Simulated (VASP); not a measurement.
# BeZnSe in VASP: further runs

Runs on BeZnSe. Level: PBE. Tasks: single point.

All numbers are computed with VASP 6.6.1; they aren't measurements. Logs are shortened: lines on timing, memory, paths and dates and some standing lists are left out, and cuts for length are marked.

## 1. The cell of the first run

The structure is orthorhombic, space group Pmmm (No. 47). The conventional cell has a = 3.988 Å, b = 4.004 Å, c = 4.274 Å, α = 90.00°, β = 90.00°, γ = 90.00°. Be (site symmetry mmm) has 2 Se at 1.99 Å within 2.6 Å. Zn (site symmetry mmm) has 4 Se at 2.93 Å and 8 Be at 3.54 Å and 4 Zn at 3.99 to 4.00 Å within 4.1 Å. Se (site symmetry mmm) has 2 Be at 1.99 Å within 2.6 Å.

The cell was generated, and may not be a known phase.

## 2. Single point, PBE

INCAR reads:

```
PREC = Accurate
ENCUT = 600
EDIFF = 1E-6
ISMEAR = 0
SIGMA = 0.2
LREAL = False
LASPH = True
NELM = 120
ALGO = Normal
ISIF = 2
LWAVE = False
LCHARG = False
GGA = PE
NBANDS = 17
GGA_COMPAT = False
```

KPOINTS reads:

```
Automatic mesh
0
Gamma
  6 5 5
```

POSCAR reads:

```
BeZnSe
1.0
    4.0038257521      0.0000000000      0.0000000000
    0.0000000000      4.2744660415      0.0000000000
    0.0000000000      0.0000000000      3.9876198114
Be Zn Se
1 1 1
Direct
    0.5000000000      0.5000000000      0.5000000000
    0.0000000000      0.0000000000      0.0000000000
    0.5000000000      0.5000000000      0.0000000000
```

Potentials or basis: VASP PAW PBE potentials, release 64 (Be, Zn, Se).

Command:

```
cat potpaw_PBE.64/Be/POTCAR potpaw_PBE.64/Zn/POTCAR potpaw_PBE.64/Se/POTCAR > POTCAR
mpirun -np 1 vasp_std > vasp.out
```

OUTCAR:

```text
PREC = Accurate
   ENCUT = 600
   EDIFF = 1E-6
   ISMEAR = 0
   LREAL = False
   LASPH = True
   NELM = 120
   ISIF = 2
   GGA = PE

 ion  position               nearest neighbor table
   1  0.500  0.500  0.500-   3 1.99   3 1.99
   2  0.000  0.000  0.000-
   3  0.500  0.500  0.000-   1 1.99   1 1.99

  LATTYP: Found a simple orthorhombic cell.
 ALAT       =     3.9876198114
 B/A-ratio  =     1.0040640636
 C/A-ratio  =     1.0719341973

  Lattice vectors:

 A1 = (   0.0000000000,   0.0000000000,   3.9876198114)
 A2 = (   4.0038257521,   0.0000000000,   0.0000000000)
 A3 = (   0.0000000000,   4.2744660415,   0.0000000000)

Analysis of symmetry for initial positions (statically):
=====================================================================
 Subroutine PRICEL returns:
 Original cell was already a primitive cell.

 Routine SETGRP: Setting up the symmetry group for a
 simple orthorhombic supercell.

 Subroutine GETGRP returns: Found  8 space group operations
 (whereof  8 operations were pure point group operations)
 out of a pool of  8 trial point group operations.

The static configuration has the point symmetry D_2h.

Analysis of symmetry for dynamics (positions and initial velocities):
=====================================================================
 Subroutine PRICEL returns:
 Original cell was already a primitive cell.

 Routine SETGRP: Setting up the symmetry group for a
 simple orthorhombic supercell.

 Subroutine GETGRP returns: Found  8 space group operations
 (whereof  8 operations were pure point group operations)
 out of a pool of  8 trial point group operations.

The dynamic configuration has the point symmetry D_2h.

 Subroutine INISYM returns: Found  8 space group operations
 (whereof  8 operations are pure point group operations),
 and found     1 'primitive' translations

----------------------------------------------------------------------------------------

                                     Primitive cell

  volume of cell :      68.2450

  direct lattice vectors                    reciprocal lattice vectors
     4.003825752  0.000000000  0.000000000     0.249761119  0.000000000  0.000000000
     0.000000000  4.274466042  0.000000000     0.000000000  0.233947349  0.000000000
     0.000000000  0.000000000  3.987619811     0.000000000  0.000000000  0.250776164

  length of vectors
     4.003825752  4.274466042  3.987619811     0.249761119  0.233947349  0.250776164

  position of ions in fractional coordinates (direct lattice)
     0.500000000  0.500000000  0.500000000
     0.000000000  0.000000000  0.000000000
     0.500000000  0.500000000  0.000000000

  ion indices of the primitive-cell ions
   primitive index   ion index
                 1           1
                 2           2
                 3           3

----------------------------------------------------------------------------------------

 KPOINTS: Automatic mesh

Automatic generation of k-mesh.
 Grid dimensions read from file:
 generate k-points for:    6    5    5

 Generating k-lattice:

  Cartesian coordinates                     Fractional coordinates (reciprocal lattice)
     0.041626853  0.000000000  0.000000000     0.166666667  0.000000000  0.000000000
     0.000000000  0.046789470  0.000000000     0.000000000  0.200000000  0.000000000
     0.000000000  0.000000000  0.050155233     0.000000000  0.000000000  0.200000000

  Length of vectors
     0.041626853  0.046789470  0.050155233

  Shift w.r.t. Gamma in fractional coordinates (k-lattice)
     0.000000000  0.000000000  0.000000000

 Subroutine IBZKPT returns following result:
 ===========================================

 Found     36 irreducible k-points:

 Following reciprocal coordinates:
            Coordinates               Weight
  0.000000  0.000000  0.000000      1.000000
  0.166667  0.000000  0.000000      2.000000
  0.333333  0.000000  0.000000      2.000000
  0.500000  0.000000  0.000000      1.000000
  0.000000  0.200000  0.000000      2.000000
  0.166667  0.200000  0.000000      4.000000
[... 16 lines left out ...]
  0.333333  0.400000  0.200000      8.000000
  0.500000  0.400000  0.200000      4.000000
 [... further k-points ...]
   k-points           NKPTS =     36   k-points in BZ     NKDIM =     36   number of bands    NBANDS=     17
   number of dos      NEDOS =    301   number of ions     NIONS =      3
   total plane-waves  NPLWV =  36864
   dimension x,y,z NGX =    32 NGY =   36 NGZ =   32
   dimension x,y,z NGXF=    64 NGYF=   72 NGZF=   64
   ions per type =               1   1   1
   NGX,Y,Z   is equivalent  to a cutoff of  13.29, 14.00, 13.34 a.u.
   NGXF,Y,Z  is equivalent  to a cutoff of  26.57, 28.00, 26.68 a.u.
 SYSTEM =  unknown system
   PREC   = accura    normal or accurate (medium, high low for compatibility)
   ISTART =      0    job   : 0-new  1-cont  2-samecut
   ICHARG =      2    charge: 1-file 2-atom 10-const
   ISPIN  =      1    spin polarized calculation?
   LNONCOLLINEAR =      F non collinear calculations
   LSORBIT =      F    spin-orbit coupling
   LASPH  =      T    aspherical Exc in radial PAW
   ENCUT  =  600.0 eV  44.10 Ry    6.64 a.u.   8.00  8.54  7.96*2*pi/ulx,y,z
   NELM   =    120;   NELMIN=  2; NELMDL= -5     # of ELM steps
   EDIFF  = 0.1E-05   stopping-criterion for ELM
   LREAL  =      F    real-space projection
   EDIFFG = 0.1E-04   stopping-criterion for IOM
   NSW    =      0    number of steps for IOM
   IBRION =     -1    ionic relax: 0-MD 1-quasi-New 2-CG
   NFREE  =      0    steps in history (QN), initial steepest desc. (CG)
   ISIF   =      2    stress and relaxation
   ISYM   =      2    0-nonsym 1-usesym 2-fastsym
   POTIM  = 0.5000    time-step for ionic-motion
   TEBEG  =    0.0;   TEEND  =   0.0 temperature during run
   PSTRESS=    0.0 pullay stress
   NELECT =      20.0000    total number of electrons
   NUPDOWN=      -1.0000    fix difference up-down
   EMIN   =  10.00;   EMAX   =-10.00  energy-range for DOS
   EFERMI =   0.00;   METHOD = LEGACY
   ISMEAR =     0;   SIGMA  =   0.20  broadening in eV -4-tet -1-fermi 0-gaus
   EFERMI_NEDOS =   21; number of points for ismear=-14 and -15
   IALGO  =     38    algorithm
   IMIX   =      4    mixing-type and parameters
     AMIX     =   0.40;   BMIX     =  1.00
     AMIX_MAG =   1.60;   BMIX_MAG =  1.00
  volume/ion in A,a.u.               =      22.75       153.51
  Fermi-wavevector in a.u.,A,eV,Ry     =   1.087413  2.054913 16.088444  1.182467
  Thomas-Fermi vector in A             =   2.223572
   LORBIT       =      0    0 simple, 1 ext, 2 COOP (PROOUT), +10 PAW based schemes
   GGA     = PE    functional components
   LHFCALC =     F    Hartree Fock is set to
   AEXX    =    0.0000 exact exchange contribution
   IVDW    =     0    specifies the selected vdW correction
   LEPSILON=     F    determine dielectric tensor
   LRPA    =     F    only Hartree local field effects (RPA)
 non-spin polarized calculation
 Gauss-broadening in eV      SIGMA  =   0.20
  energy-cutoff  :      600.00
  volume of cell :       68.24
 maximum number of plane-waves:      2294
 NGX is ok and might be reduce to    32
   NGX = 15   NGY = 17   NGZ = 15

 number of electron      20.0000016 magnetization

 Free energy of the ion-electron system (eV)
  ---------------------------------------------------
  ext. energy  EPLUGINS =         0.00000000
  ---------------------------------------------------
  free energy    TOTEN  =        -6.73075532 eV

  energy without entropy =       -6.70821921  energy(sigma->0) =       -6.71948727

 E-fermi :   2.3705     XC(G=0):  -8.7342

 val. band max:        2.3287495944   @ k =   0.0000   0.4000   0.0000
 cond. band min:       2.4201157634   @ k =   0.5000   0.2000   0.4000
 fundamental gap:      0.0913661691
 Fermi energy:         2.3705318050

 k-point     1 :       0.0000    0.0000    0.0000
  band No.  band energies     occupation
      1     -12.5244      2.00000
      2      -4.5151      2.00000
      3      -4.4818      2.00000
      4      -4.4554      2.00000
      5      -4.4069      2.00000
      6      -4.4020      2.00000
[... 9 lines left out ...]
     16       9.2666      0.00000
     17       9.3575      0.00000

 k-point     2 :       0.1667    0.0000    0.0000
  band No.  band energies     occupation
      1     -12.4570      2.00000
      2      -4.5429      2.00000
      3      -4.5163      2.00000
      4      -4.4611      2.00000
      5      -4.4440      2.00000
      6      -4.4057      2.00000
[... 9 lines left out ...]
     16       7.7764      0.00000
     17       8.6289      0.00000

 k-point     3 :       0.3333    0.0000    0.0000
  band No.  band energies     occupation
      1     -12.3134      2.00000
      2      -4.6504      2.00000
      3      -4.6229      2.00000
      4      -4.5082      2.00000
      5      -4.4455      2.00000
      6      -4.4034      2.00000
[... 9 lines left out ...]
     16       7.7564      0.00000
     17      10.3632      0.00000

 k-point     4 :       0.5000    0.0000    0.0000
  band No.  band energies     occupation
      1     -12.2367      2.00000
      2      -4.7617      2.00000
      3      -4.6983      2.00000
      4      -4.5345      2.00000
      5      -4.4330      2.00000
      6      -4.4022      2.00000
[... 9 lines left out ...]
     16       7.8580      0.00000
     17      11.7837      0.00000
[... 343 lines left out ...]
      1     -12.2664      2.00000
      2      -4.6420      2.00000
      3      -4.6124      2.00000
      4      -4.5427      2.00000
      5      -4.4276      2.00000
      6      -4.4182      2.00000
[... 9 lines left out ...]
     16       8.5231      0.00000
     17      11.5647      0.00000

 k-point    23 :       0.3333    0.4000    0.2000
  band No.  band energies     occupation
      1     -12.1682      2.00000
      2      -4.5505      2.00000
      3      -4.5058      2.00000
      4      -4.4493      2.00000
      5      -4.4322      2.00000
      6      -4.4168      2.00000
[... 9 lines left out ...]
     16       8.9004      0.00000
     17      11.7892      0.00000

 k-point    24 :       0.5000    0.4000    0.2000
  band No.  band energies     occupation
      1     -12.1171      2.00000
      2      -4.4731      2.00000
      3      -4.4473      2.00000
      4      -4.4328      2.00000
      5      -4.4214      2.00000
      6      -4.4049      2.00000
[... 9 lines left out ...]
     16       9.6824      0.00000
     17      11.8239      0.00000

 [... further k-points ...]

------------------------ aborting loop because EDIFF is reached ----------------------------------------

  FORCE on cell =-STRESS in cart. coord.  units (eV):
  Direction    XX          YY          ZZ          XY          YZ          ZX
  --------------------------------------------------------------------------------------
  -------------------------------------------------------------------------------------
  Total        0.0973479      0.1749480      0.1669340      0.0000000      0.0000000      0.0000000
  in kB        2.2854214      4.1072280      3.9190831      0.0000000      0.0000000      0.0000000
  external PRESSURE =       3.4372442 kB  Pullay stress =       0.0000000 kB

 VOLUME and BASIS-vectors are now :
 -----------------------------------------------------------------------------
  energy-cutoff  :      600.00
  volume of cell :       68.24
      direct lattice vectors                 reciprocal lattice vectors
     4.003825752  0.000000000  0.000000000     0.249761119  0.000000000  0.000000000
     0.000000000  4.274466042  0.000000000     0.000000000  0.233947349  0.000000000
     0.000000000  0.000000000  3.987619811     0.000000000  0.000000000  0.250776164

 POSITION                                       TOTAL-FORCE (eV/Angst)
 -----------------------------------------------------------------------------------
      2.00191      2.13723      1.99381         0.000000      0.000000      0.000000
      0.00000      0.00000      0.00000         0.000000      0.000000      0.000000
      2.00191      2.13723      0.00000         0.000000      0.000000      0.000000
 -----------------------------------------------------------------------------------
    total drift:                               -0.000000     -0.000000     -0.000000

  FREE ENERGIE OF THE ION-ELECTRON SYSTEM (eV)
  ---------------------------------------------------
  free  energy   TOTEN  =        -6.7307553243 eV

  energy  without entropy=       -6.7082192121  energy(sigma->0) =       -6.71948727
```

Wall time 29 s (1 thread of Intel Xeon 8481C, shared host); peak memory 0.22 GiB.

Results:

```yaml
Free_energy: -6.7308 eV
Pressure: 0.3 GPa
Band_gap_on_the_k_mesh: zero (bands 10 and 11 overlap by 1.04 eV)
```

Levels at points of the mesh, in eV from the Fermi level:
| k point | band 8 | band 9 | band 10 | band 11 | band 12 | band 13 |
| --- | --- | --- | --- | --- | --- | --- |
| (0.00, 0.00, 0.00) | -4.12 | -3.62 | -3.10 | 0.58 | 3.89 | 5.09 |
| (0.50, 0.00, 0.00) | -5.88 | -3.21 | 0.40 | 0.88 | 2.18 | 2.99 |

## 3. Single point, PBE

This run uses another cell than the first one, of 16.45 Å³/atom.

INCAR reads:

```
SYSTEM = BeZnSe
PREC = Accurate ; ENCUT = 600
EDIFF = 1E-6 ; ISMEAR = 0
SIGMA = 0.2 ; LREAL = .False.
LASPH = .True. ; NELM = 120
ALGO = Normal ; ISIF = 2
LWAVE = .False. ; LCHARG = .False.
GGA = PE ; NBANDS = 17
GGA_COMPAT = .False.
```

KPOINTS reads:

```
regular mesh
0
Gamma
  6 5 6
  0 0 0
```

POSCAR reads:

```
BeZnSe
1.0
    3.6192763424      0.0000000000      0.7855701514
    0.0000000000      3.9927004742      0.0000000000
   -0.7504635000      0.0000000000      3.2519444792
Be Zn Se
1 1 1
Direct
    0.5000000000      0.0000000000      0.5000000000
    0.5000000000      0.5000000000      0.0000000000
    0.0000000000      0.0000000000      0.0000000000
```

Potentials or basis: VASP PAW PBE potentials, release 64 (Be, Zn, Se).

Command:

```
cat potpaw_PBE.64/Be/POTCAR potpaw_PBE.64/Zn/POTCAR potpaw_PBE.64/Se/POTCAR > POTCAR
mpirun -np 1 vasp_std > vasp.out
```

Wall time 52 s (1 thread of Intel Xeon 8481C, shared host); peak memory 0.22 GiB.

The run converged. Its results:

| Quantity | Value |
| --- | --- |
| Free energy | -7.8834 eV |
| Pressure | 0.5 GPa |
| Band gap on the k mesh | zero (bands 10 and 11 overlap by 1.55 eV) |

Stress tensor (GPa, compression positive):
```
0.23 0.00 0.23
0.00 0.61 0.00
0.23 0.00 0.66
```

Levels at points of the mesh, in eV from the Fermi level:
```tsv
k point	band 7	band 8	band 9	band 10	band 11	band 12	band 13	band 14
(0.00, 0.00, 0.00)	-4.22	-4.20	-3.56	-2.22	2.02	4.00	4.31	6.72
(0.50, 0.00, 0.00)	-6.95	-1.99	-0.74	-0.09	1.25	1.82	2.37	3.57
(0.00, 0.00, 0.50)	-7.03	-2.88	-2.67	-1.17	1.23	2.28	2.53	3.12
(0.50, 0.00, 0.50)	-6.19	-5.60	-3.27	-1.28	3.50	3.57	3.64	3.69
```

The gap in the log of VASP goes by the Fermi energy; the results here count the filled bands.